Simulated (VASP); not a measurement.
Here is a VASP 6.6.1 calculation.

Contents of INCAR:

```
PREC = Accurate
ENCUT = 520
EDIFF = 1E-7
ISMEAR = 0
SIGMA = 0.2
LREAL = F
LASPH = T
NELM = 100
ALGO = Fast
ISIF = 2
LWAVE = F
LCHARG = F
GGA = PE
NBANDS = 54
```

File KPOINTS:

```
regular mesh
0
Gamma
  6 6 4
```

The input POSCAR:

```
GaCo
1.0
   -2.0697971068     -2.7383595838      3.6277207659
   -1.3662217284      2.5221864115      3.7321431359
   -5.4331267563     -0.7183357194      0.5267349378
Ga Co
4 4
Direct
    0.8027806723      0.7670789393      0.6568683495
    0.8027660775      0.7670739073      0.1568855955
    0.1972280540      0.2329327411      0.8431207833
    0.1972212158      0.2329148841      0.3431252891
    0.3077952973      0.7461185658      0.6596857028
    0.3078336595      0.7460717946      0.1596574372
    0.6921829948      0.2539094650      0.8403357407
    0.6921920289      0.2538997030      0.3403211018
```

Potentials or basis: VASP PAW PBE potentials, release 64 (Ga_d, Co).

Launch:

```console
$ cat potpaw_PBE.64/Ga_d/POTCAR potpaw_PBE.64/Co/POTCAR > POTCAR
$ mpirun -np 1 vasp_std > vasp.out
```

(1) Estimate the pressure.

(2) What does it give for the largest force?

Results:

(1) 0.2 GPa.

(2) 0.010 eV/Å.

Caveat: the run has no spin polarisation.

Cost: the PBE single point behind this (8 atoms in its input) took 8.5 min of wall time on one MPI rank of Intel Xeon Platinum 8559C (Emerald Rapids). The host was shared with other jobs, which can slow a run.
